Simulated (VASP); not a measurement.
The system is Ca.

```
Ca
1.0
     3.95160    0.00000    0.00000
     1.97580    3.42218    0.00000
     1.97580    1.14073    3.22646
Ca
1
Direct
  0.00000 0.00000 0.00000
```

| Item | Value |
| --- | --- |
| Program | VASP 6.6.1 |
| Task | relaxation of cell and atoms |
| Functional | PBE |
| Potentials or basis | VASP PAW PBE potentials, release 64 (Ca_sv) |
| Cutoff | 500 eV |
| k mesh | 8 × 8 × 8 |
| Occupations | fermi-dirac, width 0.05 eV |
| Spin | no spin polarisation |

At the start: pressure -0.5 GPa; volume 43.63 Å³/atom.

Problem. Where does the relaxation end?

Solution. Over 3 steps the energy falls by 2.5 meV/atom and the volume is 42.21 Å³/atom (-3.3 %); space group Fm-3m (No. 225, to 0.1 Å) before and after.

The path:
```
step  energy change (eV)  largest force (eV/Å)  pressure (GPa)  volume (Å³)
   1              0.0000                0.0000           -0.55        43.63
   2             -0.0022                0.0000           -0.20        42.69
   3             -0.0025                0.0000           -0.01        42.21
```

Final structure:
```yaml
crystal:
  lattice:
    - [3.90811, 0.00000, 0.00000]
    - [1.95406, 3.38452, 0.00000]
    - [1.95406, 1.12817, 3.19096]
  atoms:
    - { symbol: Ca, position: [0.00000, 0.00000, 0.00000] }
```

Timing: the PBE cell relaxation behind this needed 22 s of wall time on one MPI rank of Intel Xeon 8481C. The command was `mpirun -np 1 vasp_std > vasp.out`. The host was shared with other jobs, which can slow a run.
